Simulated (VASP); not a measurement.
Write the native input for VASP 6.6.1 that does the following.

```yaml
Task: single point
Functional: LDA
Potentials_or_basis: VASP PAW LDA potentials, release 64 (La, N, Os)
Cutoff: 600 eV
k_mesh: 5 × 5 × 5
Occupations: gaussian, width 0.05 eV
Spin: collinear spin
Starting_moments: "[0.0, 0.01, 0.01, 0.01, 0.03] μB"
Hubbard_terms: Os d U = 3.0 eV
Dipole_correction: no
Further_INCAR_settings: ALGO = Normal; EDIFF = 1e-06; NBANDS = 29
```

The structure of LaOsN3 lies in POSCAR:

```
LaOsN3
1.0
    3.9505559200      0.0000000000      0.0000000000
    0.0000000000      3.9505559200      0.0000000000
    0.0000000000      0.0000000000      3.9505559200
La N Os
1 3 1
Direct
    0.5000000000      0.5000000000      0.5000000000
    0.5000000000      0.0000000000      0.0000000000
    0.0000000000      0.5000000000      0.0000000000
    0.0000000000      0.0000000000      0.5000000000
    0.0000000000      0.0000000000      0.0000000000
```

These files were run (other wordings do the same):

INCAR

```
SYSTEM = LaOsN3
PREC = Accurate
ENCUT = 600
EDIFF = 1E-6
ISMEAR = 0
SIGMA = 0.05
LREAL = .FALSE.
LASPH = .TRUE.
NELM = 200
ALGO = Normal
ISIF = 2
LWAVE = .FALSE.
LCHARG = .FALSE.
ISPIN = 2
MAGMOM = 0 0.01 0.01 0.01 0.03
LORBIT = 11
LMAXMIX = 6
LDAU = .TRUE.
LDAUTYPE = 2
LDAUL = -1 -1 2
LDAUU = 0 0 3
LDAUJ = 0 0 0
LDAUPRINT = 1
NBANDS = 29
GGA_COMPAT = .FALSE.
```

KPOINTS

```
Automatic mesh
0
G
  5 5 5
  0 0 0
```

Potentials or basis: VASP PAW LDA potentials, release 64 (La, N, Os).

The run is started by

```bash
$ cat potpaw_LDA.64/La/POTCAR potpaw_LDA.64/N/POTCAR potpaw_LDA.64/Os/POTCAR > POTCAR
$ mpirun -np 1 vasp_std > vasp.out
```

Results of the run:

```
Pressure                                              : -14.5 GPa
Net moment                                            : 0.13 μB per cell
Site moments                                          : La +0.00; N +0.01; Os +0.07 μB
Valence electrons inside the program's atomic spheres : La 8.51; N 3.65; Os 8.14
```

Caveat: the cell stands under tension.

It took 36 s on 1 thread of Intel Xeon 8481C, on a shared host, peak memory 0.2 GiB.
